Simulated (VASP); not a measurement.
Set up this calculation in VASP 6.6.1, as the native input.

| Quantity | Value |
| --- | --- |
| Task | single point |
| Functional | PBEsol |
| Potentials or basis | VASP PAW PBE potentials, release 64 (Na_pv) |
| Cutoff | 520 eV |
| k mesh | 2 × 2 × 2 |
| Occupations | fermi-dirac, width 0.1 eV |
| Spin | no spin polarisation |
| Dipole correction | no |
| Further INCAR settings | LREAL = Auto; ALGO = Normal; EDIFF = 1e-06; NBANDS = 74 |

The structure of Na (a cell with a defect) lies in POSCAR:

```
Na
1.0
    8.4600000000      0.0000000000      0.0000000000
    0.0000000000      8.4600000000      0.0000000000
    0.0000000000      0.0000000000      8.4600000000
Na
17
Direct
    0.1646926714     -0.0079078014      0.0627186761
    0.4906973995      0.1070212766     -0.0711583924
    0.0747044917      0.5338770686      0.0109101655
   -0.1067021277     -0.0769148936      0.4067494090
    0.2626832151      0.2803900709      0.2727304965
    0.5686997636      0.4192080378     -0.0066903073
    0.4674586288      0.0887115839      0.5324822695
    0.8322813239      0.3212647754      0.2146217494
   -0.0395153664      0.5842198582      0.5186524823
    0.2749527187      0.7059456265      0.3320803783
    0.1623877069      0.3281323877      0.6906501182
    0.5010992908      0.4957210402      0.5674586288
    0.5653073286      0.8078605201      0.1950236407
    0.7795862884      0.2239716312      0.7356028369
    0.3856382979      0.6691843972      0.8905082742
    0.6765484634      0.8019976359      0.7109219858
    0.1703309693     -0.1068203310      0.6965011820
```

One way to write it, as run:

INCAR

```
PREC = Accurate
ENCUT = 520
EDIFF = 1E-6
ISMEAR = -1
SIGMA = 0.1
LREAL = Auto
LASPH = True
NELM = 80
ALGO = Normal
ISIF = 2
LWAVE = False
LCHARG = False
GGA = PS
NBANDS = 74
```

KPOINTS

```
Automatic mesh
0
Gamma
  2 2 2
```

Potentials or basis: VASP PAW PBE potentials, release 64 (Na_pv).

The run is started by

```bash
$ cat potpaw_PBE.64/Na_pv/POTCAR > POTCAR
$ mpirun -np 1 vasp_std > vasp.out
```

It gave:

```yaml
Pressure: 1.2 GPa
Largest_force: 0.517 eV/Å
Band_gap_on_the_k_mesh: zero (an odd number of electrons rules out a gap without spin polarisation)
```

Caveat: the k points lie up to 0.37 Å⁻¹ apart, too coarse for converged energies and pressures of a metal; the atoms stand as in a frame of molecular dynamics; the PAW data sets were made with another functional, which shifts forces and pressure a little.

Run time: 14 min on 1 thread of Intel Xeon 8259CL, with other jobs on the host, peak memory 0.63 GiB.
